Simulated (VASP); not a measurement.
# C (C2/c) in VASP: further runs

The runs below take C through relaxation of the atoms, with PBE.

Program: VASP 6.6.1. These are calculated values, not measurements. Logs are shortened: lines on timing, memory, paths and dates and some standing lists are left out, and cuts for length are marked.

### Step 1. The cell of the first run

It takes space group C2/c (No. 15, monoclinic). Conventional cell: a = 2.467 Å, b = 4.272 Å, c = 8.469 Å, α = 90.00°, β = 91.72°, γ = 90.00°. C (site symmetry 2) has 3 C at 1.42 Å within 1.9 Å. C (site symmetry 2) has 3 C at 1.42 Å within 1.9 Å.

### Step 2. Relaxation of the atoms, PBE (shear of c along a, cell held: +3.0 %)

File INCAR:

```
SYSTEM = C
PREC = Accurate
ENCUT = 520
EDIFF = 1E-6
ISMEAR = 0
SIGMA = 0.1
LREAL = .False.
LASPH = .True.
NELM = 60
ALGO = Normal
ISIF = 2
LWAVE = .False.
LCHARG = .False.
GGA = PE
IBRION = 2
NSW = 60
EDIFFG = -0.008
KPAR = 4
```

File KPOINTS:

```
Automatic mesh
0
Gamma
  24 24 6
  0 0 0
```

File POSCAR:

```
C
1.0
    2.4665327983      0.0000000000      0.0000000000
   -1.2332663992      2.1360800626      0.0000000000
    0.2539634408      0.0000000000      8.4654480266
C
4
Direct
    0.0000000000      0.0000000000      0.2500000000
    0.0000000000      0.0000000000      0.7500000000
    0.3333333333      0.6666666667      0.2500000000
    0.6666666666      0.3333333333      0.7500000000
```

Potentials or basis: VASP PAW PBE potentials, release 64 (C).

Launch:

```sh
> cat potpaw_PBE.64/C/POTCAR > POTCAR
> mpirun -np 4 vasp_std > vasp.out
```

OUTCAR:

```text
SYSTEM = C
   PREC = Accurate
   ENCUT = 520
   EDIFF = 1E-6
   ISMEAR = 0
   LREAL = .False.
   LASPH = .True.
   NELM = 60
   ISIF = 2
   GGA = PE
   IBRION = 2
   NSW = 60
   EDIFFG = -0.008

 ion  position               nearest neighbor table
   1  0.000  0.000  0.250-   3 1.42   3 1.42   3 1.42
   2  0.000  0.000  0.750-   4 1.42   4 1.42   4 1.42
   3  0.333  0.667  0.250-   1 1.42   1 1.42   1 1.42
   4  0.667  0.333  0.750-   2 1.42   2 1.42   2 1.42

  LATTYP: Found a base centered monoclinic cell.
 ALAT       =     2.4665327983
 B/A-ratio  =     1.7320508076
 C/A-ratio  =     3.4336687626
 COS(beta)  =    -0.0299865091

  Lattice vectors:

 A1 = (  -1.2332663992,   2.1360800626,   0.0000000000)
 A2 = (  -1.2332663991,  -2.1360800626,   0.0000000000)
 A3 = (   0.2539634408,   0.0000000000,   8.4654480266)

Analysis of symmetry for initial positions (statically):
=====================================================================
 Subroutine PRICEL returns:
 Original cell was already a primitive cell.

 Routine SETGRP: Setting up the symmetry group for a
 base centered monoclinic supercell.

 Subroutine GETGRP returns: Found  4 space group operations
 (whereof  2 operations were pure point group operations)
 out of a pool of  4 trial point group operations.

The static configuration has the point symmetry S_2 .
 The point group associated with its full space group is C_2h.

Analysis of symmetry for dynamics (positions and initial velocities):
=====================================================================
 Subroutine PRICEL returns:
 Original cell was already a primitive cell.

 Routine SETGRP: Setting up the symmetry group for a
 base centered monoclinic supercell.

 Subroutine GETGRP returns: Found  4 space group operations
 (whereof  2 operations were pure point group operations)
 out of a pool of  4 trial point group operations.

The dynamic configuration has the point symmetry S_2 .
 The point group associated with its full space group is C_2h.

 Subroutine INISYM returns: Found  4 space group operations
 (whereof  2 operations are pure point group operations),
 and found     1 'primitive' translations

----------------------------------------------------------------------------------------

                                     Primitive cell

  volume of cell :      44.6020

  direct lattice vectors                    reciprocal lattice vectors
     2.466532798  0.000000000  0.000000000     0.405427408  0.234073623 -0.012162822
    -1.233266399  2.136080063  0.000000000     0.000000000  0.468147247  0.000000000
     0.253963441  0.000000000  8.465448027     0.000000000  0.000000000  0.118127239

  length of vectors
     2.466532798  2.466532798  8.469256621     0.468305220  0.468147247  0.118127239

  position of ions in fractional coordinates (direct lattice)
     0.000000000  0.000000000  0.250000000
     0.000000000  0.000000000  0.750000000
     0.333333333  0.666666667  0.250000000
     0.666666667  0.333333333  0.750000000

  ion indices of the primitive-cell ions
   primitive index   ion index
                 1           1
                 2           2
                 3           3
                 4           4

----------------------------------------------------------------------------------------

 KPOINTS: Automatic mesh

Automatic generation of k-mesh.
 Grid dimensions read from file:
 generate k-points for:   24   24    6

 Generating k-lattice:

  Cartesian coordinates                     Fractional coordinates (reciprocal lattice)
     0.016892809  0.009753068 -0.000506784     0.041666667  0.000000000  0.000000000
     0.000000000  0.019506135  0.000000000     0.000000000  0.041666667  0.000000000
     0.000000000  0.000000000  0.019687873     0.000000000  0.000000000  0.166666667

  Length of vectors
     0.019512717  0.019506135  0.019687873

  Shift w.r.t. Gamma in fractional coordinates (k-lattice)
     0.000000000  0.000000000  0.000000000

 Subroutine IBZKPT returns following result:
 ===========================================

 Found    914 irreducible k-points:

 Following reciprocal coordinates:
            Coordinates               Weight
  0.000000  0.000000  0.000000      1.000000
  0.041667  0.000000 -0.000000      4.000000
  0.083333  0.000000 -0.000000      4.000000
  0.125000  0.000000 -0.000000      4.000000
  0.166667  0.000000 -0.000000      4.000000
  0.208333  0.000000 -0.000000      4.000000
[... 16 lines left out ...]
  0.375000  0.041667 -0.000000      4.000000
  0.416667  0.041667  0.000000      4.000000
 [... further k-points ...]
   k-points           NKPTS =    914   k-points in BZ     NKDIM =    914   number of bands    NBANDS=     12
   number of dos      NEDOS =    301   number of ions     NIONS =      4
   total plane-waves  NPLWV =  20736
   dimension x,y,z NGX =    18 NGY =   18 NGZ =   64
   dimension x,y,z NGXF=    36 NGYF=   36 NGZF=  128
   ions per type =               4
   NGX,Y,Z   is equivalent  to a cutoff of  12.13, 12.13, 12.56 a.u.
   NGXF,Y,Z  is equivalent  to a cutoff of  24.26, 24.26, 25.13 a.u.
 SYSTEM =  C
   PREC   = accura    normal or accurate (medium, high low for compatibility)
   ISTART =      0    job   : 0-new  1-cont  2-samecut
   ICHARG =      2    charge: 1-file 2-atom 10-const
   ISPIN  =      1    spin polarized calculation?
   LNONCOLLINEAR =      F non collinear calculations
   LSORBIT =      F    spin-orbit coupling
   LASPH  =      T    aspherical Exc in radial PAW
   ENCUT  =  520.0 eV  38.22 Ry    6.18 a.u.   4.59  4.59 15.75*2*pi/ulx,y,z
   NELM   =     60;   NELMIN=  2; NELMDL= -5     # of ELM steps
   EDIFF  = 0.1E-05   stopping-criterion for ELM
   LREAL  =      F    real-space projection
   EDIFFG = -.8E-02   stopping-criterion for IOM
   NSW    =     60    number of steps for IOM
   IBRION =      2    ionic relax: 0-MD 1-quasi-New 2-CG
   NFREE  =      1    steps in history (QN), initial steepest desc. (CG)
   ISIF   =      2    stress and relaxation
   ISYM   =      2    0-nonsym 1-usesym 2-fastsym
   POTIM  = 0.5000    time-step for ionic-motion
   TEBEG  =    0.0;   TEEND  =   0.0 temperature during run
   PSTRESS=    0.0 pullay stress
   NELECT =      16.0000    total number of electrons
   NUPDOWN=      -1.0000    fix difference up-down
   EMIN   =  10.00;   EMAX   =-10.00  energy-range for DOS
   EFERMI =   0.00;   METHOD = LEGACY
   ISMEAR =     0;   SIGMA  =   0.10  broadening in eV -4-tet -1-fermi 0-gaus
   EFERMI_NEDOS =   21; number of points for ismear=-14 and -15
   IALGO  =     38    algorithm
   IMIX   =      4    mixing-type and parameters
     AMIX     =   0.40;   BMIX     =  1.00
     AMIX_MAG =   1.60;   BMIX_MAG =  1.00
  volume/ion in A,a.u.               =      11.15        75.25
  Fermi-wavevector in a.u.,A,eV,Ry     =   1.163224  2.198175 18.409909  1.353090
  Thomas-Fermi vector in A             =   2.299776
   LORBIT       =      0    0 simple, 1 ext, 2 COOP (PROOUT), +10 PAW based schemes
   GGA     = PE    functional components
   LHFCALC =     F    Hartree Fock is set to
   AEXX    =    0.0000 exact exchange contribution
   IVDW    =     0    specifies the selected vdW correction
   LEPSILON=     F    determine dielectric tensor
   LRPA    =     F    only Hartree local field effects (RPA)
 conjugate gradient relaxation of ions
 non-spin polarized calculation
 Gauss-broadening in eV      SIGMA  =   0.10
  energy-cutoff  :      520.00
  volume of cell :       44.60
 maximum number of plane-waves:      1226
   NGX =  9   NGY =  9   NGZ = 31

 number of electron      15.9999994 magnetization

 Free energy of the ion-electron system (eV)
  ---------------------------------------------------
  ext. energy  EPLUGINS =         0.00000000
  ---------------------------------------------------
  free energy    TOTEN  =       -36.90613581 eV

  energy without entropy =      -36.90556657  energy(sigma->0) =      -36.90585119

 E-fermi :   2.8431     XC(G=0):  -8.7674

 val. band max:        2.8415259602   @ k =   0.3333   0.3333   0.0000
 cond. band min:       2.8431387658   @ k =   0.3333   0.3333   0.0000
 fundamental gap:      0.0016128056
 Fermi energy:         2.8431229146

 k-point     1 :       0.0000    0.0000    0.0000
  band No.  band energies     occupation
      1     -16.6904      2.00000
      2     -16.6518      2.00000
      3      -5.0145      2.00000
      4      -4.5082      2.00000
      5      -0.2006      2.00000
      6      -0.2006      2.00000
      7      -0.1995      2.00000
      8      -0.1994      2.00000
      9       5.9489      0.00000
     10       9.3225      0.00000
     11      11.1450      0.00000
     12      11.1474      0.00000

 k-point     2 :       0.0417    0.0000   -0.0000
  band No.  band energies     occupation
      1     -16.6493      2.00000
      2     -16.6108      2.00000
      3      -4.9650      2.00000
      4      -4.4598      2.00000
      5      -0.3699      2.00000
      6      -0.3684      2.00000
      7      -0.2899      2.00000
      8      -0.2884      2.00000
      9       6.0024      0.00000
     10       9.3717      0.00000
     11      11.1659      0.00000
     12      11.1749      0.00000

 k-point     3 :       0.0833    0.0000   -0.0000
  band No.  band energies     occupation
      1     -16.5261      2.00000
      2     -16.4881      2.00000
      3      -4.8167      2.00000
      4      -4.3150      2.00000
      5      -0.8520      2.00000
      6      -0.8496      2.00000
      7      -0.5391      2.00000
      8      -0.5371      2.00000
      9       6.1630      0.00000
     10       9.5187      0.00000
     11      11.1954      0.00000
     12      11.2207      0.00000
[... 286 lines left out ...]
 k-point    23 :       0.3750    0.0417   -0.0000
  band No.  band energies     occupation
      1     -13.0483      2.00000
      2     -13.0208      2.00000
      3      -8.3692      2.00000
      4      -8.3527      2.00000
      5      -3.4607      2.00000
      6      -3.4561      2.00000
      7      -0.8465      2.00000
      8      -0.4907      2.00000
      9       5.9827      0.00000
     10       6.2096      0.00000
     11      10.4626      0.00000
     12      10.5176      0.00000

 k-point    24 :       0.4167    0.0417    0.0000
  band No.  band energies     occupation
      1     -12.2977      2.00000
      2     -12.2728      2.00000
      3      -9.3574      2.00000
      4      -9.3394      2.00000
      5      -3.6222      2.00000
      6      -3.6176      2.00000
      7      -0.1427      2.00000
      8       0.1427      2.00000
      9       5.0652      0.00000
     10       5.2998      0.00000
     11      10.4092      0.00000
     12      10.4628      0.00000

 [... further k-points ...]

------------------------ aborting loop because EDIFF is reached ----------------------------------------

  FORCE on cell =-STRESS in cart. coord.  units (eV):
  Direction    XX          YY          ZZ          XY          YZ          ZX
  --------------------------------------------------------------------------------------
  -------------------------------------------------------------------------------------
  Total        0.1503867      0.1504121     -0.0003862     -0.0000000      0.0000000     -0.0012923
  in kB        5.4021388      5.4030510     -0.0138728     -0.0000000      0.0000000     -0.0464228
  external PRESSURE =       3.5971056 kB  Pullay stress =       0.0000000 kB

 VOLUME and BASIS-vectors are now :
 -----------------------------------------------------------------------------
  energy-cutoff  :      520.00
  volume of cell :       44.60
      direct lattice vectors                 reciprocal lattice vectors
     2.466532798  0.000000000  0.000000000     0.405427408  0.234073623 -0.012162822
    -1.233266399  2.136080063  0.000000000     0.000000000  0.468147247  0.000000000
     0.253963441  0.000000000  8.465448027     0.000000000  0.000000000  0.118127239

 POSITION                                       TOTAL-FORCE (eV/Angst)
 -----------------------------------------------------------------------------------
      0.06349      0.00000      2.11636         0.000000     -0.000028      0.000000
      0.19047      0.00000      6.34909        -0.000000      0.000028     -0.000000
      0.06349      1.42405      2.11636         0.000000     -0.000035      0.000000
      1.42374      0.71203      6.34909        -0.000000      0.000035      0.000000
 -----------------------------------------------------------------------------------
    total drift:                                0.000000      0.000000      0.000000

  FREE ENERGIE OF THE ION-ELECTRON SYSTEM (eV)
  ---------------------------------------------------
  free  energy   TOTEN  =       -36.9061358064 eV

  energy  without entropy=      -36.9055665696  energy(sigma->0) =      -36.90585119

 reached required accuracy - stopping structural energy minimisation
```

Run time: 71 s. Hardware: 4 MPI ranks of Intel Xeon Platinum 8488C (Sapphire Rapids), shared host; peak memory 0.44 GiB.

What came out:

| Item | Value |
| --- | --- |
| Free energy | -36.9061 eV |
| Pressure after relaxing | 0.4 GPa |
| Band gap on the k mesh | zero (filled and empty bands touch) |

Stress tensor (GPa, compression positive):
```
0.54 0.00 0.00
0.00 0.54 0.00
0.00 0.00 0.00
```

Final structure:
```xyz
4
Lattice="2.4665 0.0000 0.0000 -1.2333 2.1361 0.0000 0.2540 0.0000 8.4654" Properties=species:S:1:pos:R:3 pbc="T T T"
C     0.0635    0.0000    2.1164
C     0.1905    0.0000    6.3491
C     0.0635    1.4241    2.1164
C     1.4237    0.7120    6.3491
```

Caveat: the cell differs from its parent crystal (shear of c along a, cell held: +3.0 %); this functional lacks dispersion, which binds layers or chains, so the pressure and a relaxed spacing across them are unreliable.

### Step 3. Relaxation of the atoms, PBE (shear of c along a, cell held: +6.0 %)

File INCAR:

```
ALGO = Normal
EDIFF = 1E-7
EDIFFG = -0.008
ENCUT = 520
GGA = PE
IBRION = 2
ISIF = 2
ISMEAR = 0
KPAR = 4
LASPH = T
LCHARG = F
LREAL = F
LWAVE = F
NELM = 60
NSW = 60
PREC = Accurate
SIGMA = 0.1
```

File KPOINTS:

```
k-points
0
Gamma
  24 24 6
```

Edit POSCAR of step 2 so:

```diff
@@ -4,3 +4,3 @@
    -1.2332663992      2.1360800626      0.0000000000
-    0.2539634408      0.0000000000      8.4654480266
+    0.5079268816      0.0000000000      8.4654480266
 C
```

Potentials or basis: VASP PAW PBE potentials, release 64 (C).

Launch:

```sh
> cat potpaw_PBE.64/C/POTCAR > POTCAR
> mpirun -np 4 vasp_std > vasp.out
```

It took 56 s on 4 MPI ranks of Intel Xeon Platinum 8488C (Sapphire Rapids), shared host; peak memory 0.44 GiB.

Results (log left out):

```
Free energy             : -36.9061 eV
Pressure after relaxing : 0.4 GPa
```

Stress tensor (GPa, compression positive):
```
 0.54  0.00 -0.01
 0.00  0.54  0.00
-0.01  0.00  0.00
```

Final structure:
```
C
1.0
     2.46653    0.00000    0.00000
    -1.23327    2.13608    0.00000
     0.50793    0.00000    8.46545
C
4
Cartesian
  0.1270 0.0000 2.1164
  0.3809 0.0000 6.3491
  0.1270 1.4241 2.1164
  1.6142 0.7120 6.3491
```

Caveat: the cell differs from its parent crystal (shear of c along a, cell held: +6.0 %); this functional lacks dispersion, which binds layers or chains, so the pressure and a relaxed spacing across them are unreliable.
